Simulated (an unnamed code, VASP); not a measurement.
## SnO in VASP and in the unnamed code

Contents of INCAR:

```
PREC = Accurate
ENCUT = 520
EDIFF = 1E-7
ISMEAR = 0
SIGMA = 0.05
LREAL = F
LASPH = T
NELM = 80
ALGO = Normal
ISIF = 2
LWAVE = F
LCHARG = F
GGA = PS
NBANDS = 28
```

KPOINTS

```
Automatic mesh
0
Gamma
  8 6 6
```

File POSCAR:

```
SnO
1.0
    3.6485679375      0.0000000000      0.0000000000
    0.0000000000      5.6741040000      0.0000000000
    0.0000000000      0.0000000000      4.2219700000
Sn O
2 2
Direct
    0.0000000000      0.2319090000      0.5131440000
    0.5000000000      0.7680910000      0.0131440000
    0.0000000000      0.8912500000      0.7368570000
    0.5000000000      0.1087500000      0.2368570000
```

Input for the unnamed code:

```yaml
crystal:
  lattice:
    - [3.6485679375, 0.0, 0.0]
    - [0.0, 5.674104, 0.0]
    - [0.0, 0.0, 4.22197]
  atoms:
    - { symbol: Sn, position: [0.0, 0.231909, 0.513144] }
    - { symbol: Sn, position: [0.5, 0.768091, 0.013144] }
    - { symbol: O, position: [0.0, 0.89125, 0.736857] }
    - { symbol: O, position: [0.5, 0.10875, 0.236857] }
basis:
  ecutwfc: 420
kpoints:
  mp_grid: { grid: [8, 6, 6] }
hamiltonian:
  xc: pbesol
scf:
  occupations: { method: gaussian, width: 0.05 }
output:
  forces: true
  stress: true
  eigenvalues: true
```

Change from the starting cell: strain +0.0875 x Voigt [1, 0, 0, 0, 0, 0], atoms carried along.

Alike in both runs: task single point; functional PBEsol; k mesh 8 × 6 × 6; occupations gaussian, width 0.05 eV; no spin polarisation.

```csv
,VASP,unnamed code
version,VASP 6.6.1,unnamed code
potentials or method,"VASP PAW PBE potentials, release 64 (Sn_d, O)","scalar-relativistic, plane waves, PAW"
plane-wave cutoff (eV),520,420
valence electrons in the cell,40,40
```

VASP gave:

```
gap on the k mesh at the Fermi level (eV)                     : 1.30
least direct gap on the mesh (eV)                             : 2.11
pressure (GPa)                                                : -8.0
traceless stress, the component that is largest in VASP (GPa) : -3.95
rms of the force components (eV/Å)                            : 0.518
```

Problem. Which values does the unnamed code return?

Solution. gap on the k mesh at the Fermi level (eV): 1.31; least direct gap on the mesh (eV): 2.12; pressure (GPa): -8.2; traceless stress, the component that is largest in VASP (GPa): -3.94; rms of the force components (eV/Å): 0.543.

VASP's potentials were made for PBE, not for PBEsol. Atom by atom the forces differ by 0.026 eV/Å (rms over components). The functional is the same, so the differences come from potentials, cutoffs and numerics.

Run times:

|  | VASP | unnamed code |
| --- | --- | --- |
| wall time | not given | 9.1 s |
| run on | 1 core | 1 thread |
| processor | Intel Xeon Platinum 8259CL (Skylake/Cascade Lake) | Intel Xeon Platinum 8488C (Sapphire Rapids) |
| launch command | `mpirun -np 1 vasp_std > vasp.out` | `dft run input.yaml --threads 1 --pin off --max-ram 2560MiB --backend cpu --events-out ev --progress --plain --runs-dir out` |

Each time is that of a single run on a shared host, so it is rough. A time includes anything else that the run computed. The unnamed code was a development build. These times show the scale of the cost.
